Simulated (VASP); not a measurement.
Wanted: the native input for a VASP 6.6.1 run.

```
Task                   : single point
Functional             : PBE
Potentials or basis    : VASP PAW PBE potentials, release 64 (Al, Ga_d, P)
Cutoff                 : 500 eV
k mesh                 : 4 × 4 × 4
Occupations            : gaussian, width 0.2 eV
Spin                   : no spin polarisation
Dipole correction      : no
Further INCAR settings : ALGO = Normal; EDIFF = 1e-06; NBANDS = 26
```

The structure of Al2GaP3 lies in POSCAR:

```
Al2GaP3
1.0
    2.6500567890      1.5300110026      4.7660240355
   -2.6500567890      1.5300110026      4.7660240355
    0.0000000000     -3.0600219989      4.7660240376
Al Ga P
2 1 3
Direct
    0.3052446677      0.3052446677      0.3052446677
    0.6947553323      0.6947553323      0.6947553323
    0.5000000000      0.5000000000      0.5000000000
    0.0000000000      0.0000000000      0.5000000000
    0.5000000000      0.0000000000      0.0000000000
    0.0000000000      0.5000000000      0.0000000000
```

The cell was generated, and may not be a known phase.

These files were run (other wordings do the same):

INCAR

```
ALGO = Normal ; EDIFF = 1E-6
ENCUT = 500 ; GGA = PE
GGA_COMPAT = F ; ISIF = 2
ISMEAR = 0 ; LASPH = T
LCHARG = F ; LREAL = F
LWAVE = F ; NBANDS = 26
NELM = 120 ; PREC = Accurate
SIGMA = 0.2
```

KPOINTS

```
k-points
0
Gamma
  4 4 4
```

Potentials or basis: VASP PAW PBE potentials, release 64 (Al, Ga_d, P).

Run with:

```sh
$ cat potpaw_PBE.64/Al/POTCAR potpaw_PBE.64/Ga_d/POTCAR potpaw_PBE.64/P/POTCAR > POTCAR
$ mpirun -np 1 vasp_std > vasp.out
```

Results of the run:

- Pressure: 0.1 GPa
- Largest force: 0.021 eV/Å
- Band gap on the k mesh: zero (bands 17 and 18 overlap by 2.27 eV)

It took 49 s on 1 thread of Intel(R) Xeon(R) Processor (Emerald Rapids), on a shared host, peak memory 0.27 GiB.
